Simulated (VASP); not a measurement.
# In2O3 (R-3c) in VASP: single point with LDA

Aim: the single point of In2O3 with LDA.

Program: VASP 6.6.1. These are calculated values, not measurements. Logs are shortened: lines on timing, memory, paths and dates and some standing lists are left out, and cuts for length are marked.

## Step 1: The cell of the first run

The structure is trigonal, space group R-3c (No. 167). Conventional cell: a = 5.461 Å, b = 5.461 Å, c = 14.369 Å, α = 90.00°, β = 90.00°, γ = 120.00°. Within 2.8 Å of In (site symmetry 3) lie 6 O at 2.11 to 2.24 Å. O (site symmetry 2) has 4 In at 2.11 to 2.24 Å and 8 O at 2.80 to 3.08 Å within 3.1 Å.

## Step 2: Single point, LDA

INCAR reads:

```
SYSTEM = In2O3
PREC = Accurate
ENCUT = 600
EDIFF = 1E-6
ISMEAR = 0
SIGMA = 0.02
LREAL = .FALSE.
LASPH = .TRUE.
NELM = 120
ALGO = Normal
ISIF = 2
LWAVE = .FALSE.
LCHARG = .FALSE.
GGA = CA
NBANDS = 55
GGA_COMPAT = .FALSE.
```

KPOINTS reads:

```
Automatic mesh
0
G
  6 6 6
  0 0 0
```

POSCAR reads:

```
In2O3
1.0
    2.7305052856      1.5764579617      4.7897999005
   -2.7305052856      1.5764579617      4.7897999005
    0.0000000000     -3.1529159233      4.7897999005
In O
4 6
Direct
    0.6423186428      0.6423186428      0.6423186428
    0.8576813572      0.8576813572      0.8576813572
    0.3576813572      0.3576813572      0.3576813572
    0.1423186428      0.1423186428      0.1423186428
    0.0455359225      0.7500000000      0.4544640775
    0.7500000000      0.4544640775      0.0455359225
    0.4544640775      0.0455359225      0.7500000000
    0.9544640775      0.2500000000      0.5455359225
    0.5455359225      0.9544640775      0.2500000000
    0.2500000000      0.5455359225      0.9544640775
```

Potentials or basis: VASP PAW LDA potentials, release 64 (In_d, O).

Run with:

```console
$ cat potpaw_LDA.64/In_d/POTCAR potpaw_LDA.64/O/POTCAR > POTCAR
$ mpirun -np 1 vasp_std > vasp.out
```

OUTCAR:

```text
SYSTEM = In2O3
   PREC = Accurate
   ENCUT = 600
   EDIFF = 1E-6
   ISMEAR = 0
   LREAL = .FALSE.
   LASPH = .TRUE.
   NELM = 120
   ISIF = 2
   GGA = CA

 ion  position               nearest neighbor table
   1  0.642  0.642  0.642-   9 2.11   8 2.11  10 2.11   6 2.24   7 2.24   5 2.24   2 3.09   3 3.23
                             3 3.23   3 3.23   2 3.58   2 3.58   2 3.58   4 3.96   4 3.96   4 3.96
   2  0.858  0.858  0.858-   9 2.11  10 2.11   8 2.11   5 2.24   7 2.24   6 2.24   1 3.09   4 3.23
                             4 3.23   4 3.23   1 3.58   1 3.58   1 3.58   3 3.96   3 3.96   3 3.96
   3  0.358  0.358  0.358-   7 2.11   5 2.11   6 2.11  10 2.24   9 2.24   8 2.24   4 3.09   1 3.23
                             1 3.23   1 3.23   4 3.58   4 3.58   4 3.58   2 3.96   2 3.96   2 3.96
   4  0.142  0.142  0.142-   7 2.11   6 2.11   5 2.11   8 2.24   9 2.24  10 2.24   3 3.09   2 3.23
                             2 3.23   2 3.23   3 3.58   3 3.58   3 3.58   1 3.96   1 3.96   1 3.96
   5  0.046  0.750  0.454-   3 2.11   4 2.11   2 2.24   1 2.24
   6  0.750  0.454  0.046-   4 2.11   3 2.11   1 2.24   2 2.24
   7  0.454  0.046  0.750-   3 2.11   4 2.11   1 2.24   2 2.24
   8  0.954  0.250  0.546-   1 2.11   2 2.11   4 2.24   3 2.24
   9  0.546  0.954  0.250-   1 2.11   2 2.11   3 2.24   4 2.24
  10  0.250  0.546  0.954-   2 2.11   1 2.11   3 2.24   4 2.24

  LATTYP: Found a trigonal (rhomboedric) cell.
 ALAT       =     5.7343754592
 COS(alpha) =     0.5465349829

  Lattice vectors:

 A1 = (   2.7305052856,   1.5764579617,   4.7897999005)
 A2 = (  -2.7305052856,   1.5764579617,   4.7897999005)
 A3 = (   0.0000000000,  -3.1529159233,   4.7897999005)

Analysis of symmetry for initial positions (statically):
=====================================================================
 Subroutine PRICEL returns:
 Original cell was already a primitive cell.

 Routine SETGRP: Setting up the symmetry group for a
 trigonal (rhombohedral) supercell.

 Subroutine GETGRP returns: Found 12 space group operations
 (whereof  6 operations were pure point group operations)
 out of a pool of 12 trial point group operations.

The static configuration has the point symmetry S_6 .
 The point group associated with its full space group is D_3d.

Analysis of symmetry for dynamics (positions and initial velocities):
=====================================================================
 Subroutine PRICEL returns:
 Original cell was already a primitive cell.

 Routine SETGRP: Setting up the symmetry group for a
 trigonal (rhombohedral) supercell.

 Subroutine GETGRP returns: Found 12 space group operations
 (whereof  6 operations were pure point group operations)
 out of a pool of 12 trial point group operations.

The dynamic configuration has the point symmetry S_6 .
 The point group associated with its full space group is D_3d.

 Subroutine INISYM returns: Found 12 space group operations
 (whereof  6 operations are pure point group operations),
 and found     1 'primitive' translations

----------------------------------------------------------------------------------------

                                     Primitive cell

  volume of cell :     123.7069

  direct lattice vectors                    reciprocal lattice vectors
     2.730505286  1.576457962  4.789799901     0.183116291  0.105722240  0.069592330
    -2.730505286  1.576457962  4.789799901    -0.183116291  0.105722240  0.069592330
     0.000000000 -3.152915923  4.789799901     0.000000000 -0.211444480  0.069592330

  length of vectors
     5.734375459  5.734375459  5.734375459     0.222602471  0.222602471  0.222602471

  position of ions in fractional coordinates (direct lattice)
     0.642318643  0.642318643  0.642318643
     0.857681357  0.857681357  0.857681357
     0.357681357  0.357681357  0.357681357
     0.142318643  0.142318643  0.142318643
     0.045535923  0.750000000  0.454464077
     0.750000000  0.454464077  0.045535923
     0.454464077  0.045535923  0.750000000
     0.954464077  0.250000000  0.545535923
     0.545535923  0.954464077  0.250000000
     0.250000000  0.545535923  0.954464077

  ion indices of the primitive-cell ions
   primitive index   ion index
                 1           1
                 2           2
                 3           3
                 4           4
                 5           5
                 6           6
                 7           7
                 8           8
                 9           9
                10          10

----------------------------------------------------------------------------------------

 KPOINTS: Automatic mesh

Automatic generation of k-mesh.
 Grid dimensions read from file:
 generate k-points for:    6    6    6

 Generating k-lattice:

  Cartesian coordinates                     Fractional coordinates (reciprocal lattice)
     0.030519382  0.017620373  0.011598722     0.166666667 -0.000000000  0.000000000
    -0.030519382  0.017620373  0.011598722    -0.000000000  0.166666667  0.000000000
     0.000000000 -0.035240747  0.011598722     0.000000000  0.000000000  0.166666667

  Length of vectors
     0.037100412  0.037100412  0.037100412

  Shift w.r.t. Gamma in fractional coordinates (k-lattice)
     0.000000000  0.000000000  0.000000000

 Subroutine IBZKPT returns following result:
 ===========================================

 Found     32 irreducible k-points:

 Following reciprocal coordinates:
            Coordinates               Weight
  0.000000  0.000000  0.000000      1.000000
  0.166667 -0.000000  0.000000      6.000000
  0.333333 -0.000000 -0.000000      6.000000
  0.500000 -0.000000  0.000000      3.000000
  0.166667  0.166667  0.000000      6.000000
  0.333333  0.166667  0.000000     12.000000
[... 16 lines left out ...]
  0.500000  0.500000  0.166667      6.000000
 -0.333333  0.500000  0.166667     12.000000
 [... further k-points ...]
   k-points           NKPTS =     32   k-points in BZ     NKDIM =     32   number of bands    NBANDS=     55
   number of dos      NEDOS =    301   number of ions     NIONS =     10
   total plane-waves  NPLWV = 110592
   dimension x,y,z NGX =    48 NGY =   48 NGZ =   48
   dimension x,y,z NGXF=    96 NGYF=   96 NGZF=   96
   ions per type =               4   6
   NGX,Y,Z   is equivalent  to a cutoff of  13.92, 13.92, 13.92 a.u.
   NGXF,Y,Z  is equivalent  to a cutoff of  27.83, 27.83, 27.83 a.u.
 SYSTEM =  In2O3
   PREC   = accura    normal or accurate (medium, high low for compatibility)
   ISTART =      0    job   : 0-new  1-cont  2-samecut
   ICHARG =      2    charge: 1-file 2-atom 10-const
   ISPIN  =      1    spin polarized calculation?
   LNONCOLLINEAR =      F non collinear calculations
   LSORBIT =      F    spin-orbit coupling
   LASPH  =      T    aspherical Exc in radial PAW
   ENCUT  =  600.0 eV  44.10 Ry    6.64 a.u.  11.45 11.45 11.45*2*pi/ulx,y,z
   NELM   =    120;   NELMIN=  2; NELMDL= -5     # of ELM steps
   EDIFF  = 0.1E-05   stopping-criterion for ELM
   LREAL  =      F    real-space projection
   EDIFFG = 0.1E-04   stopping-criterion for IOM
   NSW    =      0    number of steps for IOM
   IBRION =     -1    ionic relax: 0-MD 1-quasi-New 2-CG
   NFREE  =      0    steps in history (QN), initial steepest desc. (CG)
   ISIF   =      2    stress and relaxation
   ISYM   =      2    0-nonsym 1-usesym 2-fastsym
   POTIM  = 0.5000    time-step for ionic-motion
   TEBEG  =    0.0;   TEEND  =   0.0 temperature during run
   PSTRESS=    0.0 pullay stress
   NELECT =      88.0000    total number of electrons
   NUPDOWN=      -1.0000    fix difference up-down
   EMIN   =  10.00;   EMAX   =-10.00  energy-range for DOS
   EFERMI =   0.00;   METHOD = LEGACY
   ISMEAR =     0;   SIGMA  =   0.02  broadening in eV -4-tet -1-fermi 0-gaus
   EFERMI_NEDOS =   21; number of points for ismear=-14 and -15
   IALGO  =     38    algorithm
   IMIX   =      4    mixing-type and parameters
     AMIX     =   0.40;   BMIX     =  1.00
     AMIX_MAG =   1.60;   BMIX_MAG =  1.00
  volume/ion in A,a.u.               =      12.37        83.48
  Fermi-wavevector in a.u.,A,eV,Ry     =   1.461407  2.761658 29.058086  2.135709
  Thomas-Fermi vector in A             =   2.577742
   LORBIT       =      0    0 simple, 1 ext, 2 COOP (PROOUT), +10 PAW based schemes
   GGA     = CA    functional components
   LHFCALC =     F    Hartree Fock is set to
   AEXX    =    0.0000 exact exchange contribution
   IVDW    =     0    specifies the selected vdW correction
   LEPSILON=     F    determine dielectric tensor
   LRPA    =     F    only Hartree local field effects (RPA)
 non-spin polarized calculation
 Gauss-broadening in eV      SIGMA  =   0.02
  energy-cutoff  :      600.00
  volume of cell :      123.71
 maximum number of plane-waves:      4157
 NGX is ok and might be reduce to    48

 number of electron      87.9999994 magnetization

 Free energy of the ion-electron system (eV)
  ---------------------------------------------------
  ext. energy  EPLUGINS =         0.00000000
  ---------------------------------------------------
  free energy    TOTEN  =       -63.67601792 eV

  energy without entropy =      -63.67601792  energy(sigma->0) =      -63.67601792

 E-fermi :   5.6780     XC(G=0): -11.8596

 val. band max:        5.5488336678   @ k =   0.3333  -0.0000  -0.0000
 cond. band min:       6.8652578318   @ k =   0.0000   0.0000   0.0000
 fundamental gap:      1.3164241640
 Fermi energy:         5.6780056353

 k-point     1 :       0.0000    0.0000    0.0000
  band No.  band energies     occupation
      1     -12.0137      2.00000
      2     -11.0337      2.00000
      3     -11.0337      2.00000
      4     -10.7900      2.00000
      5     -10.7900      2.00000
      6     -10.6909      2.00000
[... 47 lines left out ...]
     54      15.3239      0.00000
[... 1333 lines left out ...]
     54      16.0205      0.00000
     55      16.7433      0.00000

 [... further k-points ...]

------------------------ aborting loop because EDIFF is reached ----------------------------------------

  FORCE on cell =-STRESS in cart. coord.  units (eV):
  Direction    XX          YY          ZZ          XY          YZ          ZX
  --------------------------------------------------------------------------------------
  -------------------------------------------------------------------------------------
  Total        0.5649269      0.5649269      0.4291271      0.0000000      0.0000000      0.0000000
  in kB        7.3165917      7.3165917      5.5577947      0.0000000      0.0000000      0.0000000
  external PRESSURE =       6.7303260 kB  Pullay stress =       0.0000000 kB

 VOLUME and BASIS-vectors are now :
 -----------------------------------------------------------------------------
  energy-cutoff  :      600.00
  volume of cell :      123.71
      direct lattice vectors                 reciprocal lattice vectors
     2.730505286  1.576457962  4.789799901     0.183116291  0.105722240  0.069592330
    -2.730505286  1.576457962  4.789799901    -0.183116291  0.105722240  0.069592330
     0.000000000 -3.152915923  4.789799901     0.000000000 -0.211444480  0.069592330

 POSITION                                       TOTAL-FORCE (eV/Angst)
 -----------------------------------------------------------------------------------
      0.00000      0.00000      9.22973         0.000000     -0.000000     -0.000501
      0.00000      0.00000     12.32437         0.000000      0.000000      0.000501
      0.00000      0.00000      5.13967         0.000000      0.000000      0.000501
      0.00000      0.00000      2.04503         0.000000     -0.000000     -0.000501
     -1.92354     -0.17876      5.98725        -0.002287     -0.003960      0.000000
      0.80696      1.75522      5.98725        -0.002287      0.003960      0.000000
      1.11658     -1.57646      5.98725         0.004573     -0.000000      0.000000
      1.92354      0.17876      8.38215         0.002287      0.003960      0.000000
     -1.11658      1.57646      8.38215        -0.004573     -0.000000      0.000000
     -0.80696     -1.75522      8.38215         0.002287     -0.003960      0.000000
 -----------------------------------------------------------------------------------
    total drift:                                0.000000     -0.000000      0.000000

  FREE ENERGIE OF THE ION-ELECTRON SYSTEM (eV)
  ---------------------------------------------------
  free  energy   TOTEN  =       -63.6760179203 eV

  energy  without entropy=      -63.6760179203  energy(sigma->0) =      -63.67601792
```

It took 9.1 min on 1 thread of Oxide Virtual Turin-like, shared host; peak memory 0.33 GiB.

What came out:

- Free energy: -63.6760 eV
- Pressure: 0.7 GPa
- Largest force: 0.005 eV/Å
- Band gap on the k mesh: 1.32 eV (least direct gap 1.35 eV)

Forces on the atoms (eV/Å):
```
In   0.000  0.000 -0.001
In   0.000  0.000  0.001
In   0.000  0.000  0.001
In   0.000  0.000 -0.001
O   -0.002 -0.004  0.000
O   -0.002  0.004  0.000
O    0.005  0.000  0.000
O    0.002  0.004  0.000
O   -0.005  0.000  0.000
O    0.002 -0.004  0.000
```

Caveat: spin-orbit coupling is left out, which moves the levels of the heavy elements. A k mesh can miss the band edges.
